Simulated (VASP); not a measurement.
**CdTe: single point with PBE+D3(BJ)**

The system is CdTe, a slab with vacuum.

```
Cd Te
1.0
     4.67955    0.00000    0.00000
    -2.33977    4.05261    0.00000
     0.00000    0.00000   18.55990
Cd Te
2 2
Direct
  0.33333 0.66667 0.27101
  0.77778 0.55556 0.52855
  0.66667 0.33333 0.24246
  0.44444 0.88889 0.50000
```

This cell differs from its parent crystal: layers slid over each other.

```json
{
  "Program": "VASP 6.6.1",
  "Task": "single point",
  "Functional": "PBE",
  "Dispersion": "D3(BJ)",
  "Potentials or basis": "VASP PAW PBE potentials, release 64 (Cd, Te)",
  "Cutoff": "400 eV",
  "k mesh": "6 × 6 × 1",
  "Occupations": "gaussian, width 0.05 eV",
  "Spin": "no spin polarisation",
  "Dipole correction": "yes",
  "Further INCAR settings": "ALGO = Normal; EDIFF = 1e-06; NBANDS = 26; NELMDL = -8"
}
```

* Largest force: 0.134 eV/Å
* Band gap on the k mesh: 0.44 eV
* Dispersion energy per atom: -0.194 eV

Forces on the atoms (eV/Å):
```
Cd   0.000  0.011  0.133
Cd   0.000  0.005 -0.046
Te   0.000  0.021  0.024
Te   0.000 -0.036 -0.110
```

Levels at points of the mesh, in eV from the valence-band top:
```tsv
k point	band 14	band 15	band 16	band 17	band 18	band 19	band 20	band 21	band 22	band 23
(0.00, 0.00, 0.00)	-1.28	-0.88	-0.88	0.00	0.00	0.44	1.29	3.21	4.49	4.50
(0.50, 0.00, 0.00)	-3.69	-1.97	-1.31	-1.08	-0.31	1.63	2.59	2.70	3.65	5.35
(0.00, 0.50, 0.00)	-3.70	-1.97	-1.27	-1.08	-0.37	1.67	2.51	2.76	3.65	5.42
```

Wall time 110 s on 1 thread of Intel Xeon 8481C (shared host), peak memory 0.38 GiB.

Caveat: the cell differs from its parent crystal (layers slid over each other); semilocal functionals underestimate gaps, and a narrow one can read as zero; spin-orbit coupling is left out, which moves the levels of the heavy elements.
